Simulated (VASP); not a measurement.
# B in VASP: further runs

The runs below take B through single point, relaxation of cell and atoms, with PBE.

Program: VASP 6.6.1. These are calculated values, not measurements. Logs are shortened: lines on timing, memory, paths and dates and some standing lists are left out, and cuts for length are marked.

### 1 The cell of the first run

The typed cell holds 6 atoms: a = 2.975 Å, b = 2.975 Å, c = 5.378 Å, α = 90.00°, β = 90.00°, γ = 120.00°.

This isn't the form of B at room conditions, which is rhombohedral.

### 2 Single point, PBE

INCAR reads:

```
PREC     = Accurate       # precision mode
ENCUT    = 500            # plane-wave cutoff, eV
EDIFF    = 1E-6           # SCF threshold, eV
ISMEAR   = 0              # smearing method
SIGMA    = 0.1            # smearing width, eV
LREAL    = False          # projectors in reciprocal space
LASPH    = True           # aspherical terms in the spheres
NELM     = 120            # most SCF steps
ALGO     = Normal         # electronic algorithm
ISIF     = 2              # what is computed and relaxed
LWAVE    = False          # write WAVECAR
LCHARG   = False          # write CHGCAR
GGA      = PE             # functional
NBANDS   = 18             # bands
GGA_COMPAT= False
```

KPOINTS reads:

```
Automatic mesh
0
Gamma
  6 6 4
```

POSCAR reads:

```
B
1.0
    2.9752452519      0.0000000032      0.0000000000
   -1.4876226287      2.5766379690      0.0000000000
    0.0000000000      0.0000000000      5.3777878760
B
6
Direct
    0.3333333333      0.6666666667      0.0935628817
    0.6666666667      0.3333333333      0.5935628817
    0.3333333333      0.6666666667      0.4064095801
    0.6666666667      0.3333333333      0.9064095801
    0.0000000000      0.0000000000      0.5000275382
    0.0000000000      0.0000000000      0.0000275382
```

Potentials or basis: VASP PAW PBE potentials, release 64 (B).

Command:

```bash
$ cat potpaw_PBE.64/B/POTCAR > POTCAR
$ mpirun -np 1 vasp_std > vasp.out
```

OUTCAR:

```text
PREC = Accurate
   ENCUT = 500
   EDIFF = 1E-6
   ISMEAR = 0
   LREAL = False
   LASPH = True
   NELM = 120
   ISIF = 2
   GGA = PE

 ion  position               nearest neighbor table
   1  0.333  0.667  0.094-   3 1.68   6 1.79   6 1.79   6 1.79   4 1.99   4 1.99   4 1.99
   2  0.667  0.333  0.594-   4 1.68   5 1.79   5 1.79   5 1.79   3 1.99   3 1.99   3 1.99
   3  0.333  0.667  0.406-   1 1.68   5 1.79   5 1.79   5 1.79   2 1.99   2 1.99   2 1.99
   4  0.667  0.333  0.906-   2 1.68   6 1.79   6 1.79   6 1.79   1 1.99   1 1.99   1 1.99
   5  0.000  0.000  0.500-   2 1.79   2 1.79   2 1.79   3 1.79   3 1.79   3 1.79
   6  0.000  0.000  0.000-   1 1.79   1 1.79   1 1.79   4 1.79   4 1.79   4 1.79

  LATTYP: Found a hexagonal cell.
 ALAT       =     2.9752452519
 C/A-ratio  =     1.8075107834

  Lattice vectors:

 A1 = (   2.9752452519,   0.0000000032,   0.0000000000)
 A2 = (  -1.4876226287,   2.5766379690,   0.0000000000)
 A3 = (   0.0000000000,   0.0000000000,   5.3777878760)

Analysis of symmetry for initial positions (statically):
=====================================================================
 Subroutine PRICEL returns:
 Original cell was already a primitive cell.

 Routine SETGRP: Setting up the symmetry group for a
 hexagonal supercell.

 Subroutine GETGRP returns: Found 12 space group operations
 (whereof  6 operations were pure point group operations)
 out of a pool of 24 trial point group operations.

The static configuration has the point symmetry C_3v.
 The point group associated with its full space group is C_6v.

Analysis of symmetry for dynamics (positions and initial velocities):
=====================================================================
 Subroutine PRICEL returns:
 Original cell was already a primitive cell.

 Routine SETGRP: Setting up the symmetry group for a
 hexagonal supercell.

 Subroutine GETGRP returns: Found 12 space group operations
 (whereof  6 operations were pure point group operations)
 out of a pool of 24 trial point group operations.

The dynamic configuration has the point symmetry C_3v.
 The point group associated with its full space group is C_6v.

 Subroutine INISYM returns: Found 12 space group operations
 (whereof  6 operations are pure point group operations),
 and found     1 'primitive' translations

----------------------------------------------------------------------------------------

                                     Primitive cell

  volume of cell :      41.2268

  direct lattice vectors                    reciprocal lattice vectors
     2.975245252  0.000000003  0.000000000     0.336106746  0.194051321  0.000000000
    -1.487622629  2.576637969  0.000000000    -0.000000000  0.388102640  0.000000000
     0.000000000  0.000000000  5.377787876     0.000000000  0.000000000  0.185950064

  length of vectors
     2.975245252  2.975245252  5.377787876     0.388102640  0.388102640  0.185950064

  position of ions in fractional coordinates (direct lattice)
     0.333333333  0.666666667  0.093562882
     0.666666667  0.333333333  0.593562882
     0.333333333  0.666666667  0.406409580
     0.666666667  0.333333333  0.906409580
     0.000000000  0.000000000  0.500027538
     0.000000000  0.000000000  0.000027538

  ion indices of the primitive-cell ions
   primitive index   ion index
                 1           1
                 2           2
                 3           3
                 4           4
                 5           5
                 6           6

----------------------------------------------------------------------------------------

 KPOINTS: Automatic mesh

Automatic generation of k-mesh.
 Grid dimensions read from file:
 generate k-points for:    6    6    4

 Generating k-lattice:

  Cartesian coordinates                     Fractional coordinates (reciprocal lattice)
     0.056017791  0.032341887  0.000000000     0.166666667  0.000000000  0.000000000
    -0.000000000  0.064683773  0.000000000     0.000000000  0.166666667  0.000000000
     0.000000000  0.000000000  0.046487516     0.000000000  0.000000000  0.250000000

  Length of vectors
     0.064683773  0.064683773  0.046487516

  Shift w.r.t. Gamma in fractional coordinates (k-lattice)
     0.000000000  0.000000000  0.000000000

 Subroutine IBZKPT returns following result:
 ===========================================

 Found     21 irreducible k-points:

 Following reciprocal coordinates:
            Coordinates               Weight
  0.000000  0.000000  0.000000      1.000000
  0.166667 -0.000000  0.000000      6.000000
  0.333333 -0.000000  0.000000      6.000000
  0.500000 -0.000000  0.000000      3.000000
  0.166667  0.166667  0.000000      6.000000
  0.333333  0.166667  0.000000     12.000000
[... 13 lines left out ...]
  0.333333  0.166667  0.500000     12.000000
  0.333333  0.333333  0.500000      2.000000
   k-points           NKPTS =     21   k-points in BZ     NKDIM =     21   number of bands    NBANDS=     18
   number of dos      NEDOS =    301   number of ions     NIONS =      6
   total plane-waves  NPLWV =  23040
   dimension x,y,z NGX =    24 NGY =   24 NGZ =   40
   dimension x,y,z NGXF=    48 NGYF=   48 NGZF=   80
   ions per type =               6
   NGX,Y,Z   is equivalent  to a cutoff of  13.41, 13.41, 12.37 a.u.
   NGXF,Y,Z  is equivalent  to a cutoff of  26.82, 26.82, 24.73 a.u.
 SYSTEM =  unknown system
   PREC   = accura    normal or accurate (medium, high low for compatibility)
   ISTART =      0    job   : 0-new  1-cont  2-samecut
   ICHARG =      2    charge: 1-file 2-atom 10-const
   ISPIN  =      1    spin polarized calculation?
   LNONCOLLINEAR =      F non collinear calculations
   LSORBIT =      F    spin-orbit coupling
   LASPH  =      T    aspherical Exc in radial PAW
   ENCUT  =  500.0 eV  36.75 Ry    6.06 a.u.   5.42  5.42  9.80*2*pi/ulx,y,z
   NELM   =    120;   NELMIN=  2; NELMDL= -5     # of ELM steps
   EDIFF  = 0.1E-05   stopping-criterion for ELM
   LREAL  =      F    real-space projection
   EDIFFG = 0.1E-04   stopping-criterion for IOM
   NSW    =      0    number of steps for IOM
   IBRION =     -1    ionic relax: 0-MD 1-quasi-New 2-CG
   NFREE  =      0    steps in history (QN), initial steepest desc. (CG)
   ISIF   =      2    stress and relaxation
   ISYM   =      2    0-nonsym 1-usesym 2-fastsym
   POTIM  = 0.5000    time-step for ionic-motion
   TEBEG  =    0.0;   TEEND  =   0.0 temperature during run
   PSTRESS=    0.0 pullay stress
   NELECT =      18.0000    total number of electrons
   NUPDOWN=      -1.0000    fix difference up-down
   EMIN   =  10.00;   EMAX   =-10.00  energy-range for DOS
   EFERMI =   0.00;   METHOD = LEGACY
   ISMEAR =     0;   SIGMA  =   0.10  broadening in eV -4-tet -1-fermi 0-gaus
   EFERMI_NEDOS =   21; number of points for ismear=-14 and -15
   IALGO  =     38    algorithm
   IMIX   =      4    mixing-type and parameters
     AMIX     =   0.40;   BMIX     =  1.00
     AMIX_MAG =   1.60;   BMIX_MAG =  1.00
  volume/ion in A,a.u.               =       6.87        46.37
  Fermi-wavevector in a.u.,A,eV,Ry     =   1.241955  2.346954 20.986323  1.542451
  Thomas-Fermi vector in A             =   2.376330
   LORBIT       =      0    0 simple, 1 ext, 2 COOP (PROOUT), +10 PAW based schemes
   GGA     = PE    functional components
   LHFCALC =     F    Hartree Fock is set to
   AEXX    =    0.0000 exact exchange contribution
   IVDW    =     0    specifies the selected vdW correction
   LEPSILON=     F    determine dielectric tensor
   LRPA    =     F    only Hartree local field effects (RPA)
 non-spin polarized calculation
 Gauss-broadening in eV      SIGMA  =   0.10
  energy-cutoff  :      500.00
  volume of cell :       41.23
 maximum number of plane-waves:      1087
 NGX is ok and might be reduce to    24
   NGX = 11   NGY = 11   NGZ = 19

 number of electron      18.0000000 magnetization

 Free energy of the ion-electron system (eV)
  ---------------------------------------------------
  ext. energy  EPLUGINS =         0.00000000
  ---------------------------------------------------
  free energy    TOTEN  =       -37.76035792 eV

  energy without entropy =      -37.75019428  energy(sigma->0) =      -37.75527610

 E-fermi :   7.8116     XC(G=0): -11.9823

 val. band max:        7.7954745206   @ k =   0.1667  -0.0000   0.2500
 cond. band min:       7.8511718611   @ k =   0.1667   0.1667   0.2500
 fundamental gap:      0.0556973405
 Fermi energy:         7.8116159096

 k-point     1 :       0.0000    0.0000    0.0000
  band No.  band energies     occupation
      1      -9.2297      2.00000
      2      -6.4806      2.00000
      3      -3.2765      2.00000
      4       5.2718      2.00000
      5       5.5328      2.00000
      6       5.5328      2.00000
[... 10 lines left out ...]
     17      16.1070      0.00000
     18      16.9306      0.00000

 k-point     2 :       0.1667   -0.0000    0.0000
  band No.  band energies     occupation
      1      -8.7465      2.00000
      2      -6.0340      2.00000
      3      -2.7602      2.00000
      4       2.2192      2.00000
      5       3.3174      2.00000
      6       4.2308      2.00000
[... 10 lines left out ...]
     17      16.3770      0.00000
     18      17.1947      0.00000

 k-point     3 :       0.3333   -0.0000    0.0000
  band No.  band energies     occupation
      1      -7.3032      2.00000
      2      -4.7005      2.00000
      3      -1.7275      2.00000
      4      -1.1714      2.00000
      5       0.5906      2.00000
      6       1.6622      2.00000
[... 349 lines left out ...]
 k-point    20 :       0.3333    0.1667    0.5000
  band No.  band energies     occupation
      1      -4.9796      2.00000
      2      -4.9796      2.00000
      3      -2.2108      2.00000
      4      -2.2108      2.00000
      5       0.2311      2.00000
      6       0.2311      2.00000
[... 10 lines left out ...]
     17      18.9339      0.00000
     18      18.9339      0.00000

 k-point    21 :       0.3333    0.3333    0.5000
  band No.  band energies     occupation
      1      -2.9177      2.00000
      2      -2.9177      2.00000
      3      -2.6718      2.00000
      4      -2.6718      2.00000
      5      -2.4720      2.00000
      6      -2.4720      2.00000
[... 10 lines left out ...]
     17      17.1816      0.00000
     18      17.1816      0.00000

------------------------ aborting loop because EDIFF is reached ----------------------------------------

  FORCE on cell =-STRESS in cart. coord.  units (eV):
  Direction    XX          YY          ZZ          XY          YZ          ZX
  --------------------------------------------------------------------------------------
  -------------------------------------------------------------------------------------
  Total        0.0005473      0.0005473      0.0283833      0.0000000      0.0000000      0.0000000
  in kB        0.0212693      0.0212693      1.1030475      0.0000000      0.0000000      0.0000000
  external PRESSURE =       0.3818620 kB  Pullay stress =       0.0000000 kB

 VOLUME and BASIS-vectors are now :
 -----------------------------------------------------------------------------
  energy-cutoff  :      500.00
  volume of cell :       41.23
      direct lattice vectors                 reciprocal lattice vectors
     2.975245252  0.000000003  0.000000000     0.336106746  0.194051321  0.000000000
    -1.487622629  2.576637969  0.000000000    -0.000000000  0.388102640  0.000000000
     0.000000000  0.000000000  5.377787876     0.000000000  0.000000000  0.185950064

 POSITION                                       TOTAL-FORCE (eV/Angst)
 -----------------------------------------------------------------------------------
     -0.00000      1.71776      0.50316        -0.000000      0.000000     -0.005247
      1.48762      0.85888      3.19206         0.000000     -0.000000     -0.005247
     -0.00000      1.71776      2.18558        -0.000000      0.000000      0.005802
      1.48762      0.85888      4.87448        -0.000000      0.000000      0.005802
      0.00000      0.00000      2.68904        -0.000000     -0.000000     -0.000554
      0.00000      0.00000      0.00015        -0.000000     -0.000000     -0.000554
 -----------------------------------------------------------------------------------
    total drift:                               -0.000000     -0.000000     -0.000000

  FREE ENERGIE OF THE ION-ELECTRON SYSTEM (eV)
  ---------------------------------------------------
  free  energy   TOTEN  =       -37.7603579175 eV

  energy  without entropy=      -37.7501942795  energy(sigma->0) =      -37.75527610
```

Run time: 23 s. Hardware: 1 thread of Intel Xeon 8259CL, shared host; peak memory 0.15 GiB.

What came out:

| Quantity | Value |
| --- | --- |
| Free energy | -37.7604 eV |
| Pressure | 0.0 GPa |
| Largest force | 0.006 eV/Å |
| Band gap on the k mesh | zero (bands 9 and 10 overlap by 2.33 eV) |

Forces on the atoms (eV/Å):
```
B    0.000  0.000 -0.005
B    0.000  0.000 -0.005
B    0.000  0.000  0.006
B    0.000  0.000  0.006
B    0.000  0.000 -0.001
B    0.000  0.000 -0.001
```

Caveat: the k points lie up to 0.41 Å⁻¹ apart, too coarse for converged energies and pressures of a metal.

(Continued in part 2 of 3.)

The gap in the log of VASP goes by the Fermi energy; the results here count the filled bands.